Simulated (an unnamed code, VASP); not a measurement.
**Two plane-wave programs on SnO2**

INCAR

```
PREC = Accurate ; ENCUT = 520
EDIFF = 1E-6 ; ISMEAR = 0
SIGMA = 0.05 ; LREAL = F
LASPH = T ; NELM = 80
ALGO = Normal ; ISIF = 2
LWAVE = F ; LCHARG = F
GGA = PS ; IVDW = 12
NBANDS = 35
```

The input KPOINTS:

```
Automatic mesh
0
Gamma
  12 12 4
```

POSCAR

```
SnO2
1.0
    3.1779419946      0.0000000000      0.0000000000
   -1.5889709973      2.7521784991      0.0000000000
    0.0000000000      0.0000000000     10.1134263721
Sn O
2 4
Direct
   -0.0750021389     -0.1500042777      0.5000000000
    0.0750021389      0.1500042777      0.0000000000
    0.5905996528      0.1811993056      0.4003665319
    0.7427336805      0.4854673610      0.0996334681
    0.2572663195      0.5145326390      0.5996334681
    0.4094003472      0.8188006944      0.9003665319
```

Input for the unnamed code:

```yaml
crystal:
  lattice:
    - [3.1779419946, 0.0, 0.0]
    - [-1.5889709973, 2.7521784991, 0.0]
    - [0.0, 0.0, 10.1134263721]
  atoms:
    - { symbol: Sn, position: [-0.0750021389, -0.1500042777, 0.5] }
    - { symbol: Sn, position: [0.0750021389, 0.1500042777, 0.0] }
    - { symbol: O, position: [0.5905996528, 0.1811993056, 0.4003665319] }
    - { symbol: O, position: [0.7427336805, 0.485467361, 0.0996334681] }
    - { symbol: O, position: [0.2572663195, 0.514532639, 0.5996334681] }
    - { symbol: O, position: [0.4094003472, 0.8188006944, 0.9003665319] }
basis:
  ecutwfc: 520.0
kpoints:
  mp_grid: { grid: [12, 12, 4] }
hamiltonian:
  xc: pbesol
  pseudopotentials: { kind: paw, paw: { folder: soft_1 } }
  dispersion: d3bj
scf:
  occupations: { method: gaussian, width: 0.05 }
output:
  forces: true
  stress: true
  eigenvalues: true
```

Change from the starting cell: mode 1 frozen in at +0.000 Å and mode 2 at -0.419 Å (largest displacements).

Alike in both runs: task single point; functional PBEsol; dispersion D3(BJ); k mesh 12 × 12 × 4; occupations gaussian, width 0.05 eV; no spin polarisation.

|  | VASP | unnamed code |
| --- | --- | --- |
| version | VASP 6.6.1 | unnamed code |
| potentials or method | VASP PAW PBE potentials, release 64 (Sn_d, O) | scalar-relativistic, plane waves, PAW |
| plane-wave cutoff (eV) | 520 | 520 |
| valence electrons in the cell | 52 | 52 |

The unnamed code gave:

- gap on the k mesh at the Fermi level (eV): 2.24
- least direct gap on the mesh (eV): 2.60
- pressure (GPa): -0.2
- traceless stress, the component that is largest in VASP (GPa): -0.71
- rms of the force components (eV/Å): 0.036

Q: What did VASP give for the same quantities?

A: gap on the k mesh at the Fermi level (eV): 2.22; least direct gap on the mesh (eV): 2.59; pressure (GPa): 0.5; traceless stress, the component that is largest in VASP (GPa): -1.13; rms of the force components (eV/Å): 0.056.

VASP's potentials were made for PBE, not for PBEsol, and the unnamed code warns of the same on its side. Atom by atom the forces differ by 0.030 eV/Å (rms over components).

Cost of the runs:

- unnamed code: 45 s of wall time on 2 threads of an Arm Neoverse N1, started by `dft run input.yaml --threads 2 --pin off --max-ram 4096MiB --backend cpu --events-out ev --progress --plain --runs-dir out`.

Each time is that of a single run on a shared host, so it is rough. A run may also have computed things that aren't shown. The unnamed code was a development build. These times show the scale of the cost.
